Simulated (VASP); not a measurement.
# La2AgS4 (F-43m) in VASP: further runs

La2AgS4 is run at these levels: PBE; tasks: single point.

Program: VASP 6.6.1. These are calculated values, not measurements. Logs are shortened: lines on timing, memory, paths and dates and some standing lists are left out, and cuts for length are marked.

**1. The cell of the first run**

It takes space group F-43m (No. 216, cubic). Conventional cell: a = 9.344 Å, b = 9.344 Å, c = 9.344 Å, α = 90.00°, β = 90.00°, γ = 90.00°. Within 3.8 Å of La (site symmetry -43m) lie 4 S at 2.85 Å. La (site symmetry -43m) has 4 La at 4.05 Å and 4 Ag at 4.05 Å and 24 S at 4.10 to 5.45 Å within 5.5 Å. Ag (site symmetry -43m) has 12 S at 3.82 Å and 10 La at 4.05 to 4.67 Å within 5.0 Å. S (site symmetry 3m) has 3 S at 1.95 Å within 2.6 Å.

The cell was generated, and may not be a known phase.

**2. Single point, PBE, collinear spin**

INCAR

```
SYSTEM = La2AgS4
PREC = Accurate
ENCUT = 520
EDIFF = 1E-6
ISMEAR = 0
SIGMA = 0.1
LREAL = .False.
LASPH = .True.
NELM = 150
ALGO = Normal
ISIF = 2
LWAVE = .False.
LCHARG = .False.
ISPIN = 2
MAGMOM = 0 0 1 0 0 0 0
LORBIT = 11
LMAXMIX = 6
GGA = PE
NBANDS = 42
```

KPOINTS

```
regular mesh
0
Gamma
  4 4 4
  0 0 0
```

POSCAR

```
La2AgS4
1.0
    0.0000000000      4.6717573200      4.6717573200
    4.6717573200      0.0000000000      4.6717573200
    4.6717573200      4.6717573200      0.0000000000
La Ag S
2 1 4
Direct
    0.0000000000      0.0000000000      0.0000000000
    0.2500000000      0.2500000000      0.2500000000
    0.5000000000      0.5000000000      0.5000000000
    0.8237745200      0.8237745200      0.8237745200
    0.8237745200      0.8237745200      0.5286764400
    0.8237745200      0.5286764400      0.8237745200
    0.5286764400      0.8237745200      0.8237745200
```

Potentials or basis: VASP PAW PBE potentials, release 64 (La, Ag, S).

On the command line:

```bash
$ cat potpaw_PBE.64/La/POTCAR potpaw_PBE.64/Ag/POTCAR potpaw_PBE.64/S/POTCAR > POTCAR
$ mpirun -np 1 vasp_std > vasp.out
```

OUTCAR:

```text
SYSTEM = La2AgS4
   PREC = Accurate
   ENCUT = 520
   EDIFF = 1E-6
   ISMEAR = 0
   LREAL = .False.
   LASPH = .True.
   NELM = 150
   ISIF = 2
   ISPIN = 2
   LORBIT = 11
   GGA = PE

 ion  position               nearest neighbor table
   1  0.000  0.000  0.000-   7 2.85   6 2.85   5 2.85   4 2.85
   2  0.250  0.250  0.250-
   3  0.500  0.500  0.500-
   4  0.824  0.824  0.824-   5 1.95   6 1.95   7 1.95   1 2.85
   5  0.824  0.824  0.529-   4 1.95   6 1.95   7 1.95   1 2.85
   6  0.824  0.529  0.824-   4 1.95   5 1.95   7 1.95   1 2.85
   7  0.529  0.824  0.824-   4 1.95   5 1.95   6 1.95   1 2.85

  LATTYP: Found a face centered cubic cell.
 ALAT       =     9.3435146400

  Lattice vectors:

 A1 = (   0.0000000000,   4.6717573200,   4.6717573200)
 A2 = (   4.6717573200,   0.0000000000,   4.6717573200)
 A3 = (   4.6717573200,   4.6717573200,   0.0000000000)

Analysis of symmetry for initial positions (statically):
=====================================================================
 Subroutine PRICEL returns:
 Original cell was already a primitive cell.

 Routine SETGRP: Setting up the symmetry group for a
 face centered cubic supercell.

 Subroutine GETGRP returns: Found 24 space group operations
 (whereof 24 operations were pure point group operations)
 out of a pool of 48 trial point group operations.

The static configuration has the point symmetry T_d .

Analysis of symmetry for dynamics (positions and initial velocities):
=====================================================================
 Subroutine PRICEL returns:
 Original cell was already a primitive cell.

 Routine SETGRP: Setting up the symmetry group for a
 face centered cubic supercell.

 Subroutine GETGRP returns: Found 24 space group operations
 (whereof 24 operations were pure point group operations)
 out of a pool of 48 trial point group operations.

The dynamic configuration has the point symmetry T_d .

Analysis of structural, dynamic, and magnetic symmetry:
=====================================================================
 Subroutine PRICEL returns:
 Original cell was already a primitive cell.

 Routine SETGRP: Setting up the symmetry group for a
 face centered cubic supercell.

 Subroutine GETGRP returns: Found 24 space group operations
[... 136 lines left out ...]

 number of electron      56.9999995 magnetization      -0.0017458

 Free energy of the ion-electron system (eV)
  ---------------------------------------------------
  ext. energy  EPLUGINS =         0.00000000
  ---------------------------------------------------
  free energy    TOTEN  =       -19.44454540 eV

  energy without entropy =      -19.39747079  energy(sigma->0) =      -19.42100810

 E-fermi :   5.7062     XC(G=0):  -8.9469

 val. band max:        5.6547538000   @ k =   0.2500   0.0000   0.0000
 cond. band min:       5.7436766051   @ k =  -0.2500   0.2500   0.0000
 fundamental gap:      0.0889228051
 Fermi energy:         5.7061735187

 spin component 1

 k-point     1 :       0.0000    0.0000    0.0000
  band No.  band energies     occupation
      1     -28.5981      1.00000
      2     -27.0271      1.00000
      3     -18.0098      1.00000
      4     -12.2387      1.00000
      5     -12.2387      1.00000
      6     -12.2387      1.00000
[... 333 lines left out ...]
     39       6.5543      0.00000
     40       6.6983      0.00000
 Fermi energy:         5.7061735187

 spin component 2

 k-point     1 :       0.0000    0.0000    0.0000
  band No.  band energies     occupation
      1     -28.5980      1.00000
      2     -27.0272      1.00000
      3     -18.0101      1.00000
      4     -12.2387      1.00000
      5     -12.2387      1.00000
      6     -12.2387      1.00000
[... 333 lines left out ...]
     39       6.5543      0.00000
     40       6.6983      0.00000
 [bands above 40 left out]

------------------------ aborting loop because EDIFF is reached ----------------------------------------

  FORCE on cell =-STRESS in cart. coord.  units (eV):
  Direction    XX          YY          ZZ          XY          YZ          ZX
  --------------------------------------------------------------------------------------
  -------------------------------------------------------------------------------------
  Total       14.4548547     14.4548547     14.4548547     -0.0000000     -0.0000000      0.0000000
  in kB      113.5673506    113.5673506    113.5673506     -0.0000000     -0.0000000      0.0000000
  external PRESSURE =     113.5673506 kB  Pullay stress =       0.0000000 kB

 VOLUME and BASIS-vectors are now :
 -----------------------------------------------------------------------------
  energy-cutoff  :      520.00
  volume of cell :      203.93
      direct lattice vectors                 reciprocal lattice vectors
     0.000000000  4.671757320  4.671757320    -0.107026107  0.107026107  0.107026107
     4.671757320  0.000000000  4.671757320     0.107026107 -0.107026107  0.107026107
     4.671757320  4.671757320  0.000000000     0.107026107  0.107026107 -0.107026107

 POSITION                                       TOTAL-FORCE (eV/Angst)
 -----------------------------------------------------------------------------------
      0.00000      0.00000      0.00000        -0.000000     -0.000000     -0.000000
      2.33588      2.33588      2.33588        -0.000000     -0.000000     -0.000000
      4.67176      4.67176      4.67176        -0.000000     -0.000000     -0.000000
      7.69695      7.69695      7.69695         8.215515      8.215515      8.215515
      6.31832      6.31832      7.69695        -8.215515     -8.215515      8.215515
      6.31832      7.69695      6.31832        -8.215515      8.215515     -8.215515
      7.69695      6.31832      6.31832         8.215515     -8.215515     -8.215515
 -----------------------------------------------------------------------------------
    total drift:                               -0.000000     -0.000000     -0.000000

  FREE ENERGIE OF THE ION-ELECTRON SYSTEM (eV)
  ---------------------------------------------------
  free  energy   TOTEN  =       -19.4445454047 eV

  energy  without entropy=      -19.3974707862  energy(sigma->0) =      -19.42100810

 total charge

# of ion       s       p       d       f       tot
--------------------------------------------------
    1        1.999   5.617   0.840   0.159   8.614
    2        2.029   5.611   0.514   0.168   8.322
    3        0.366   0.080   9.226   0.000   9.671
    4        1.397   2.345   0.000   0.000   3.742
    5        1.397   2.345   0.000   0.000   3.742
    6        1.397   2.345   0.000   0.000   3.742
    7        1.397   2.345   0.000   0.000   3.742
--------------------------------------------------
tot          9.980  20.689  10.580   0.327  41.576

 magnetization (x)

# of ion       s       p       d       f       tot
--------------------------------------------------
    1        0.000   0.000   0.000  -0.000  -0.000
    2        0.000  -0.000   0.000   0.000   0.000
    3        0.000  -0.000  -0.000   0.000  -0.000
    4       -0.000  -0.000   0.000   0.000  -0.000
    5       -0.000  -0.000   0.000   0.000  -0.000
    6       -0.000  -0.000   0.000   0.000  -0.000
    7       -0.000  -0.000   0.000   0.000  -0.000
--------------------------------------------------
tot         -0.000  -0.001   0.000  -0.000  -0.001
```

OSZICAR:

```text
N       E                     dE             d eps       ncg     rms          rms(c)
DAV:   1     0.622191500673E+03    0.62219E+03   -0.21339E+04  1344   0.166E+03
DAV:   2     0.115723812640E+03   -0.50647E+03   -0.46032E+03  1586   0.320E+02
DAV:   3    -0.157082978873E+01   -0.11729E+03   -0.11050E+03  1638   0.170E+02
DAV:   4    -0.183919929671E+02   -0.16821E+02   -0.14991E+02  2484   0.563E+01
[... 12 lines left out ...]
DAV:  17    -0.194445583125E+02    0.10417E-03   -0.43831E-04  2240   0.151E-01    0.318E-02
DAV:  18    -0.194445462475E+02    0.12065E-04   -0.42313E-05  2224   0.332E-02    0.110E-02
DAV:  19    -0.194445450480E+02    0.11994E-05   -0.62003E-06  2024   0.119E-02    0.440E-03
DAV:  20    -0.194445454047E+02   -0.35665E-06   -0.17691E-06  1542   0.556E-03
   1 F= -.19444545E+02 E0= -.19421008E+02  d E =-.470746E-01  mag=    -0.0013
```

Run time: 4.7 min. Hardware: 1 thread of Oxide Virtual Turin-like, shared host; peak memory 0.47 GiB.

Results:

```yaml
Free_energy: -19.4445 eV
Pressure: 11.4 GPa
Largest_force: 14.230 eV/Å
Net_moment: 0.00 μB per cell
Valence_electrons_inside_the_program's_atomic_spheres: La 8.61, 8.32; Ag 9.67; S 3.74
```

Forces on the atoms (eV/Å):
```
La   0.000  0.000  0.000
La   0.000  0.000  0.000
Ag   0.000  0.000  0.000
S    8.216  8.216  8.216
S   -8.216 -8.216  8.216
S   -8.216  8.216 -8.216
S    8.216 -8.216 -8.216
```

Levels at points of the mesh, in eV from the Fermi level:
Spin up:
```csv
k point,band 25,band 26,band 27,band 28,band 29,band 30,band 31,band 32
"(0.00, 0.00, 0.00)",-0.86,-0.86,-0.86,0.12,0.12,0.12,0.50,0.59
"(0.50, 0.00, 0.00)",-1.14,-1.14,-0.55,-0.55,-0.21,0.18,0.49,0.60
"(0.50, 0.50, 0.00)",-0.93,-0.57,-0.57,-0.16,-0.06,-0.06,0.36,0.54
```
Spin down:
```csv
k point,band 26,band 27,band 28,band 29,band 30,band 31
"(0.00, 0.00, 0.00)",-0.86,-0.86,0.12,0.12,0.12,0.50
"(0.50, 0.00, 0.00)",-1.14,-0.55,-0.55,-0.21,0.18,0.49
"(0.50, 0.50, 0.00)",-0.57,-0.57,-0.16,-0.06,-0.06,0.36
```

Caveat: the cell stands under pressure; spin-orbit coupling is left out, which moves the levels of the heavy elements; forces of over 1 eV/Å act on the atoms, so gaps and moduli don't describe the material at rest.

**3. Single point, PBE, collinear spin**

This run uses another cell than the first one, of 32.08 Å³/atom.

INCAR

```
SYSTEM = La2AgS4
  PREC = Accurate
  ENCUT = 520
  EDIFF = 1E-6
  ISMEAR = 0
  SIGMA = 0.1
  LREAL = .False.
  LASPH = .True.
  NELM = 150
  ALGO = Normal
  ISIF = 2
  LWAVE = .False.
  LCHARG = .True.
  ISPIN = 2
  MAGMOM = 0 0 1 0 0 0 0
  LORBIT = 11
  LMAXMIX = 6
  GGA = PE
  LELF = .True.
  LVHAR = .True.
  NBANDS = 42
```

KPOINTS

```
Automatic mesh
0
Gamma
  4 4 4
  0 0 0
```

POSCAR

```
La2AgS4
1.0
    0.0000000000      4.8244288412      4.8244288412
    4.8244288412      0.0000000000      4.8244288412
    4.8244288412      4.8244288412      0.0000000000
La Ag S
2 1 4
Direct
    0.0000000000      0.0000000000      0.0000000000
    0.7500000000      0.7500000000      0.7500000000
    0.5000000000      0.5000000000      0.5000000000
    0.1521421601      0.5435735196      0.1521421601
    0.1521421601      0.1521421601      0.1521421601
    0.5435735196      0.1521421601      0.1521421601
    0.1521421601      0.1521421601      0.5435735196
```

Potentials or basis: VASP PAW PBE potentials, release 64 (La, Ag, S).

On the command line:

```bash
$ cat potpaw_PBE.64/La/POTCAR potpaw_PBE.64/Ag/POTCAR potpaw_PBE.64/S/POTCAR > POTCAR
$ mpirun -np 1 vasp_std > vasp.out
```

It took 9 min on 1 thread of Oxide Virtual Turin-like, shared host; peak memory 0.55 GiB.

Results (log left out):

```
Free energy                                           : -27.4978 eV
Pressure                                              : -0.1 GPa
Largest force                                         : 0.060 eV/Å
Net moment                                            : 0.00 μB per cell
Valence electrons inside the program's atomic spheres : La 8.95, 8.24; Ag 9.66; S 3.63
```

Forces in eV/Å, atoms in the order of the input:
```
La   0.000  0.000  0.000
La   0.000  0.000  0.000
Ag   0.000  0.000  0.000
S   -0.035  0.035 -0.035
S    0.035  0.035  0.035
S    0.035 -0.035 -0.035
S   -0.035 -0.035  0.035
```

Levels at points of the mesh, in eV from the Fermi level:
Spin up:
```
           k point  band 25  band 26  band 27  band 28  band 29  band 30  band 31  band 32  band 33  band 34
(0.00, 0.00, 0.00)    -0.86    -0.86    -0.86    -0.23    -0.23    -0.23     0.32     0.33     0.33     0.33
(0.50, 0.00, 0.00)    -1.15    -1.14    -0.36    -0.36    -0.20     0.15     0.34     0.34     0.34     0.35
(0.50, 0.50, 0.00)    -1.10    -0.82    -0.82     0.18     0.18     0.21     0.32     0.36     0.36     0.39
```
Spin down:
```tsv
k point	band 27	band 28	band 29	band 30	band 31	band 32
(0.00, 0.00, 0.00)	-0.86	-0.23	-0.23	-0.23	0.32	0.33
(0.50, 0.00, 0.00)	-0.36	-0.36	-0.20	0.15	0.34	0.34
(0.50, 0.50, 0.00)	-0.82	0.18	0.18	0.21	0.32	0.36
```

Caveat: spin-orbit coupling is left out, which moves the levels of the heavy elements.
